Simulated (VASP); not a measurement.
# Li (Im-3m) in VASP: a series of runs

Li is run at these levels: PBEsol; tasks: single point.

Everything below comes from runs of VASP 6.6.1. Logs are shortened: lines on timing, memory, paths and dates and some standing lists are left out, and cuts for length are marked.

### 1 The cell of the first run

It takes space group Im-3m (No. 229, cubic). The conventional cell has a = 3.509 Å, b = 3.509 Å, c = 3.509 Å, α = 90.00°, β = 90.00°, γ = 90.00°. Li (site symmetry m-3m) has 14 Li at 3.04 to 3.51 Å within 4.0 Å.

### 2 Single point, PBEsol

File INCAR:

```
ALGO = Normal
EDIFF = 1E-6
ENCUT = 750
GGA = PS
GGA_COMPAT = False
ISIF = 2
ISMEAR = -1
LASPH = True
LCHARG = False
LREAL = False
LWAVE = False
NBANDS = 8
NELM = 120
PREC = Accurate
SIGMA = 0.15
```

File KPOINTS:

```
k-points
0
Gamma
  13 13 13
```

File POSCAR:

```
Li
1.0
   -1.7546500000      1.7546500000      1.7546500000
    1.7546500000     -1.7546500000      1.7546500000
    1.7546500000      1.7546500000     -1.7546500000
Li
1
Direct
    0.0000000000      0.0000000000      0.0000000000
```

Potentials or basis: VASP PAW PBE potentials, release 64 (Li_sv).

Launch:

```
$ cat potpaw_PBE.64/Li_sv/POTCAR > POTCAR
$ mpirun -np 1 vasp_std > vasp.out
```

OUTCAR:

```text
EDIFF = 1E-6
   ENCUT = 750
   GGA = PS
   ISIF = 2
   ISMEAR = -1
   LASPH = True
   LREAL = False
   NELM = 120
   PREC = Accurate

 ion  position               nearest neighbor table
   1  0.000  0.000  0.000-

  LATTYP: Found a body centered cubic cell.
 ALAT       =     3.5093000000

  Lattice vectors:

 A1 = (  -1.7546500000,   1.7546500000,   1.7546500000)
 A2 = (   1.7546500000,  -1.7546500000,   1.7546500000)
 A3 = (   1.7546500000,   1.7546500000,  -1.7546500000)

Analysis of symmetry for initial positions (statically):
=====================================================================
 Subroutine PRICEL returns:
 Original cell was already a primitive cell.

 Routine SETGRP: Setting up the symmetry group for a
 body centered cubic supercell.

 Subroutine GETGRP returns: Found 48 space group operations
 (whereof 48 operations were pure point group operations)
 out of a pool of 48 trial point group operations.

The static configuration has the point symmetry O_h .

Analysis of symmetry for dynamics (positions and initial velocities):
=====================================================================
 Subroutine PRICEL returns:
 Original cell was already a primitive cell.

 Routine SETGRP: Setting up the symmetry group for a
 body centered cubic supercell.

 Subroutine GETGRP returns: Found 48 space group operations
 (whereof 48 operations were pure point group operations)
 out of a pool of 48 trial point group operations.

The dynamic configuration has the point symmetry O_h .

 Subroutine INISYM returns: Found 48 space group operations
 (whereof 48 operations are pure point group operations),
 and found     1 'primitive' translations

----------------------------------------------------------------------------------------

                                     Primitive cell

  volume of cell :      21.6088

  direct lattice vectors                    reciprocal lattice vectors
    -1.754650000  1.754650000  1.754650000     0.000000000  0.284957114  0.284957114
     1.754650000 -1.754650000  1.754650000     0.284957114  0.000000000  0.284957114
     1.754650000  1.754650000 -1.754650000     0.284957114  0.284957114  0.000000000

  length of vectors
     3.039142950  3.039142950  3.039142950     0.402990215  0.402990215  0.402990215

  position of ions in fractional coordinates (direct lattice)
     0.000000000  0.000000000  0.000000000

[... 69 lines left out ...]
   ISPIN  =      1    spin polarized calculation?
   LNONCOLLINEAR =      F non collinear calculations
   LSORBIT =      F    spin-orbit coupling
   LASPH  =      T    aspherical Exc in radial PAW
   ENCUT  =  750.0 eV  55.12 Ry    7.42 a.u.   6.79  6.79  6.79*2*pi/ulx,y,z
   NELM   =    120;   NELMIN=  2; NELMDL= -5     # of ELM steps
   EDIFF  = 0.1E-05   stopping-criterion for ELM
   LREAL  =      F    real-space projection
   EDIFFG = 0.1E-04   stopping-criterion for IOM
   NSW    =      0    number of steps for IOM
   IBRION =     -1    ionic relax: 0-MD 1-quasi-New 2-CG
   NFREE  =      0    steps in history (QN), initial steepest desc. (CG)
   ISIF   =      2    stress and relaxation
   ISYM   =      2    0-nonsym 1-usesym 2-fastsym
   POTIM  = 0.5000    time-step for ionic-motion
   TEBEG  =    0.0;   TEEND  =   0.0 temperature during run
   PSTRESS=    0.0 pullay stress
   NELECT =       3.0000    total number of electrons
   NUPDOWN=      -1.0000    fix difference up-down
   EMIN   =  10.00;   EMAX   =-10.00  energy-range for DOS
   EFERMI =   0.00;   METHOD = LEGACY
   ISMEAR =    -1;   SIGMA  =   0.15  broadening in eV -4-tet -1-fermi 0-gaus
   EFERMI_NEDOS =   21; number of points for ismear=-14 and -15
   IALGO  =     38    algorithm
   IMIX   =      4    mixing-type and parameters
     AMIX     =   0.40;   BMIX     =  1.00
     AMIX_MAG =   1.60;   BMIX_MAG =  1.00
  volume/ion in A,a.u.               =      21.61       145.82
  Fermi-wavevector in a.u.,A,eV,Ry     =   0.847692  1.601906  9.776898  0.718582
  Thomas-Fermi vector in A             =   1.963238
   LORBIT       =      0    0 simple, 1 ext, 2 COOP (PROOUT), +10 PAW based schemes
   GGA     = PS    functional components
   LHFCALC =     F    Hartree Fock is set to
   AEXX    =    0.0000 exact exchange contribution
   IVDW    =     0    specifies the selected vdW correction
   LEPSILON=     F    determine dielectric tensor
   LRPA    =     F    only Hartree local field effects (RPA)
 non-spin polarized calculation
  energy-cutoff  :      750.00
  volume of cell :       21.61
 maximum number of plane-waves:      1024
   NGX = 13   NGY = 13   NGZ = 13

 number of electron       2.9999999 magnetization

 Free energy of the ion-electron system (eV)
  ---------------------------------------------------
  ext. energy  EPLUGINS =         0.00000000
  ---------------------------------------------------
  free energy    TOTEN  =        -1.98158421 eV

  energy without entropy =       -1.94594888  energy(sigma->0) =       -1.96376654

 E-fermi :   0.4638     XC(G=0):  -6.8636

 val. band max:        0.3528370708   @ k =  -0.3077   0.4615   0.0769
 cond. band min:       0.4761600663   @ k =  -0.3846   0.4615   0.0769
 fundamental gap:      0.1233229955
 Fermi energy:         0.4637975736

 k-point     1 :       0.0000    0.0000    0.0000
  band No.  band energies     occupation
      1     -45.5611      2.00000
      2      -3.0266      2.00000
      3      14.4402      0.00000
      4      14.4402      0.00000
      5      14.4402      0.00000
      6      19.0274      0.00000
      7      19.0274      0.00000
      8      19.0274      0.00000
[... 243 lines left out ...]
 k-point    24 :       0.2308    0.0769    0.0769
  band No.  band energies     occupation
      1     -45.5496      2.00000
      2      -1.0612      1.99992
      3       7.2053      0.00000
      4      10.0568      0.00000
      5      10.4834      0.00000
      6      17.0367      0.00000
      7      17.6170      0.00000
      8      20.5428      0.00000

 [... further k-points ...]
[... 5 lines left out ...]
  --------------------------------------------------------------------------------------
  -------------------------------------------------------------------------------------
  Total       -0.1179599     -0.1179599     -0.1179599     -0.0000000      0.0000000     -0.0000000
  in kB       -8.7460805     -8.7460805     -8.7460805     -0.0000000      0.0000000     -0.0000000
  external PRESSURE =      -8.7460805 kB  Pullay stress =       0.0000000 kB

 VOLUME and BASIS-vectors are now :
 -----------------------------------------------------------------------------
  energy-cutoff  :      750.00
  volume of cell :       21.61
      direct lattice vectors                 reciprocal lattice vectors
    -1.754650000  1.754650000  1.754650000     0.000000000  0.284957114  0.284957114
     1.754650000 -1.754650000  1.754650000     0.284957114  0.000000000  0.284957114
     1.754650000  1.754650000 -1.754650000     0.284957114  0.284957114  0.000000000

 POSITION                                       TOTAL-FORCE (eV/Angst)
 -----------------------------------------------------------------------------------
      0.00000      0.00000      0.00000         0.000000      0.000000      0.000000
 -----------------------------------------------------------------------------------
    total drift:                               -0.000000     -0.000000     -0.000000

  FREE ENERGIE OF THE ION-ELECTRON SYSTEM (eV)
  ---------------------------------------------------
  free  energy   TOTEN  =        -1.9815842070 eV

  energy  without entropy=       -1.9459488764  energy(sigma->0) =       -1.96376654
```

OSZICAR:

```text
N       E                     dE             d eps       ncg     rms          rms(c)
DAV:   1     0.194968312704E+00    0.19497E+00   -0.87296E+02  1344   0.323E+02
DAV:   2    -0.193811134080E+01   -0.21331E+01   -0.21000E+01  1992   0.388E+01
DAV:   3    -0.198291399900E+01   -0.44803E-01   -0.44752E-01  1496   0.445E+00
DAV:   4    -0.198424588768E+01   -0.13319E-02   -0.13318E-02  2024   0.564E-01
DAV:   5    -0.198425325501E+01   -0.73673E-05   -0.73673E-05  1576   0.273E-02    0.425E-01
DAV:   6    -0.198255415090E+01    0.16991E-02   -0.59540E-04  2024   0.115E-01    0.238E-01
DAV:   7    -0.198157052318E+01    0.98363E-03   -0.12451E-03  1872   0.168E-01    0.244E-02
DAV:   8    -0.198158470529E+01   -0.14182E-04   -0.14690E-04  1584   0.607E-02    0.480E-03
DAV:   9    -0.198158420702E+01    0.49827E-06   -0.18649E-06  1792   0.910E-03
   1 F= -.19815842E+01 E0= -.19637665E+01  d E =-.356353E-01
```

stdout:

```text
POSCAR found type information on POSCAR Li
 POSCAR found :  1 types and       1 ions
 scaLAPACK will be used
 -----------------------------------------------------------------------------
|                                                                             |
|                                                                             |
|     You enforced a specific xc type in the INCAR file but a different       |
|     I HOPE YOU KNOW WHAT YOU ARE DOING!                                     |
|                                                                             |
 -----------------------------------------------------------------------------

 LDA part: xc-table for (Slater+PW92), standard interpolation
 POSCAR, INCAR and KPOINTS ok, starting setup
 FFT: planning ... GRIDC
 FFT: planning ... GRID_SOFT
 FFT: planning ... GRID
 WAVECAR not read
 entering main loop
```

Wall time 16 s (1 thread of Intel Xeon Platinum 8259CL at 2.50GHz (Skylake/Cascade Lake), shared host); peak memory 0.15 GiB.

What came out:

* Free energy: -1.9816 eV
* Pressure: -0.9 GPa
* Band gap on the k mesh: zero (an odd number of electrons rules out a gap without spin polarisation)

Caveat: the PAW data sets were made with another functional, which shifts forces and pressure a little.

### 3 Single point, PBEsol

File INCAR:

```
SYSTEM = Li
ALGO = Normal
EDIFF = 1E-6
ENCUT = 750
GGA = PS
GGA_COMPAT = .False.
ISIF = 2
ISMEAR = -1
LASPH = .True.
LCHARG = .True.
LELF = .True.
LREAL = .False.
LVHAR = .True.
LWAVE = .False.
NBANDS = 8
NELM = 120
PREC = Accurate
SIGMA = 0.15
```

File KPOINTS:

```
k-points
0
Gamma
  13 13 13
  0 0 0
```

POSCAR is that of step 2.

Potentials or basis: VASP PAW PBE potentials, release 64 (Li_sv).

Launch:

```
$ cat potpaw_PBE.64/Li_sv/POTCAR > POTCAR
$ mpirun -np 1 vasp_std > vasp.out
```

Wall time 20 s (1 thread of Intel Xeon Platinum 8259CL at 2.50GHz (Skylake/Cascade Lake), shared host); peak memory 0.15 GiB.

Results (log left out):

- Free energy: -1.9816 eV
- Pressure: -0.9 GPa
- Band gap on the k mesh: zero (an odd number of electrons rules out a gap without spin polarisation)

Levels at points of the mesh, in eV from the Fermi level:
```
           k point  band 1  band 2  band 3  band 4  band 5  band 6
(0.00, 0.00, 0.00)  -46.02   -3.49   13.98   13.98   13.98   18.56
```

Caveat: the PAW data sets were made with another functional, which shifts forces and pressure a little.

The gap in the log of VASP goes by the Fermi energy; the results here count the filled bands.